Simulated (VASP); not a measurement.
Write the native input for VASP 6.6.1 that does the following.

```
Task                               : single point
Functional                         : HSE06
Potentials or basis                : VASP PAW PBE potentials, release 64 (Ni, O)
Cutoff                             : 520 eV
k mesh                             : 6 × 6 × 6
Occupations                        : fermi-dirac, width 0.05 eV
Spin                               : collinear spin, ferromagnetic start
Starting moments                   : [1.0, 0.0] μB
Dipole correction                  : no
Grid for exact exchange (PRECFOCK) : Normal
Further INCAR settings             : ALGO = Normal; EDIFF = 1e-06; NBANDS = 19
Share of exact exchange            : 0.25
Screening parameter                : 0.2079 1/Å
```

Crystal: NiO.

```
Ni O
1.0
     0.00000    2.06217    2.06217
     2.06217    0.00000    2.06217
     2.06217    2.06217    0.00000
Ni O
1 1
Direct
  0.00000 0.00000 0.00000
  0.75000 0.75000 0.75000
```

One way to write it, as run:

POSCAR

```
NiO
1.0
    0.0000000000      2.0621708800      2.0621708800
    2.0621708800      0.0000000000      2.0621708800
    2.0621708800      2.0621708800      0.0000000000
Ni O
1 1
Direct
    0.0000000000      0.0000000000      0.0000000000
    0.7500000000      0.7500000000      0.7500000000
```

INCAR.step1

```
PREC = Accurate
ENCUT = 520
EDIFF = 1E-5
ISMEAR = -1
SIGMA = 0.05
LREAL = F
LASPH = T
NELM = 150
ALGO = Normal
ISIF = 2
LWAVE = T
ISPIN = 2
MAGMOM = 1 0
LORBIT = 11
LMAXMIX = 4
GGA = PE
NBANDS = 19
KPAR = 2
```

INCAR.step2

```
PREC = Accurate
ENCUT = 520
EDIFF = 1E-6
ISMEAR = -1
SIGMA = 0.05
LREAL = F
LASPH = T
NELM = 150
ALGO = Normal
ISIF = 2
LWAVE = F
LCHARG = T
ISPIN = 2
MAGMOM = 1 0
LORBIT = 11
LMAXMIX = 4
GGA = PE
LHFCALC = T
HFSCREEN = 0.2079
PRECFOCK = Normal
LVHAR = T
ISTART = 1
NBANDS = 19
KPAR = 2
```

KPOINTS

```
Automatic mesh
0
Gamma
  6 6 6
```

Potentials or basis: VASP PAW PBE potentials, release 64 (Ni, O).

The run is started by

```console
$ cat potpaw_PBE.64/Ni/POTCAR potpaw_PBE.64/O/POTCAR > POTCAR
$ cp INCAR.step1 INCAR
$ mpirun -np 2 vasp_std > vasp.out
$ cp INCAR.step2 INCAR
$ mpirun -np 2 vasp_std > vasp.out
```

Results of the run:

```
Pressure                                              : 64.6 GPa
Band gap on the k mesh                                : zero (filled and empty bands overlap)
Net moment                                            : 2.00 μB per cell
Site moments                                          : Ni +1.62; O +0.36 μB
Valence electrons inside the program's atomic spheres : Ni 9.72; O 5.18
```

Caveat: the k points lie up to 0.44 Å⁻¹ apart, too coarse for converged energies and pressures of a metal; the PAW data sets were made with another functional, which shifts forces and pressure a little; a cell with one magnetic atom can't hold antiferromagnetic order, which such compounds often take.

Wall time 32 min on 2 MPI ranks on Intel(R) Xeon(R) Platinum 8259CL CPU @ 2.50GHz (Skylake/Cascade Lake), on a shared host, peak memory 0.25 GiB a rank.
